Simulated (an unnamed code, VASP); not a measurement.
**Ca2Sc in VASP and in the unnamed code**

```
Ca Sc
1.0
     0.00000    4.00589    4.00589
     4.00589    0.00000    4.00589
     4.00589    4.00589    0.00000
Ca Sc
2 1
Direct
  0.25000 0.25000 0.25000
  0.75000 0.75000 0.75000
  0.00000 0.00000 0.00000
```

Alike in both runs: functional PBE; k mesh 4 × 4 × 4; occupations gaussian, width 0.1 eV; no spin polarisation.

The unnamed code relaxed the structure, and its values are those at the end. VASP's run is a single point on that final structure, the one shown.

|  | VASP | unnamed code |
| --- | --- | --- |
| version | VASP 6.6.1 | unnamed code |
| potentials or method | VASP PAW PBE potentials, release 64 (Ca_sv, Sc_sv) | scalar-relativistic, plane waves, PAW |
| plane-wave cutoff (eV) | 520 | 420 |
| valence electrons in the cell | 31 | 31 |

```csv
,VASP,unnamed code,unnamed code less VASP
gap on the k mesh at the Fermi level (eV),none,none,-
pressure (GPa),0.3,0.3,-0.01
```

A gap of «none» marks a metal or a gap that the smearing closes.

Cost of the runs:

|  | VASP | unnamed code |
| --- | --- | --- |
| wall time | not given | 12 s |
| run on | 1 core | 1 thread |
| processor | Intel Xeon Platinum 8259CL (Skylake/Cascade Lake) | Arm Neoverse V1 |
| launch command | `mpirun -np 1 vasp_std > vasp.out` | `dft run input.yaml --threads 1 --pin off --max-ram 2560MiB --backend cpu --events-out ev --progress --plain --runs-dir out` |

Each time is that of a single run on a host shared with other jobs, which can slow it. The unnamed code's time covers its whole relaxation, of 8 steps. The unnamed code was a development build. These times show the scale of the cost.
